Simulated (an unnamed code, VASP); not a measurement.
Ta3N in VASP and in the unnamed code

```
Ta N
1.0
     3.03222    0.00000    0.00000
    -1.51611    2.62598    0.00000
     0.00000    0.00000    7.52414
Ta N
3 1
Direct
  0.66667 0.33333 0.82607
  0.33333 0.66667 0.17393
  0.00000 0.00000 0.50000
  0.00000 0.00000 0.00000
```

Alike in both runs: functional PBE; k mesh 10 × 10 × 4; occupations fermi-dirac, width 0.05 eV; no spin polarisation; Hubbard terms Ta d U = 6.0 eV.

|  | VASP | unnamed code |
| --- | --- | --- |
| version | VASP 6.6.1 | unnamed code |
| potentials or method | VASP PAW PBE potentials, release 64 (Ta_sv_GW, N) | unnamed-code PAW |
| plane-wave cutoff (eV) | 700 | 420 |
| valence electrons in the cell | 44 | 44 |
| task | single point | projected density of states |

The unnamed code gave:

- gap on the k mesh at the Fermi level (eV): none
- pressure (GPa): 5.7
- traceless stress, the component that is largest in VASP (GPa): 3.91
- rms of the force components (eV/Å): 0.027

Question: What did VASP give for the same quantities?

Answer: gap on the k mesh at the Fermi level (eV): none; pressure (GPa): 18.6; traceless stress, the component that is largest in VASP (GPa): 2.14; rms of the force components (eV/Å): 0.219.

The programs project onto different local orbitals, so the same U acts differently, and such runs can settle in different states. Atom by atom the forces differ by 0.246 eV/Å (rms over components). A gap of «none» marks a metal or a gap that the smearing closes.

Neither program's run includes spin-orbit coupling.

Run times:

- unnamed code: 18 s of wall time on 2 threads of an Arm Neoverse N1, started by `dft run input.yaml --threads 2 --pin off --max-ram 5632MiB --backend cpu --events-out ev --progress --plain --runs-dir out`.

Each run was timed once on a host shared with other jobs, which can slow it. A run may also have computed things that aren't shown. The unnamed code was a development build. These times show the scale of the cost.
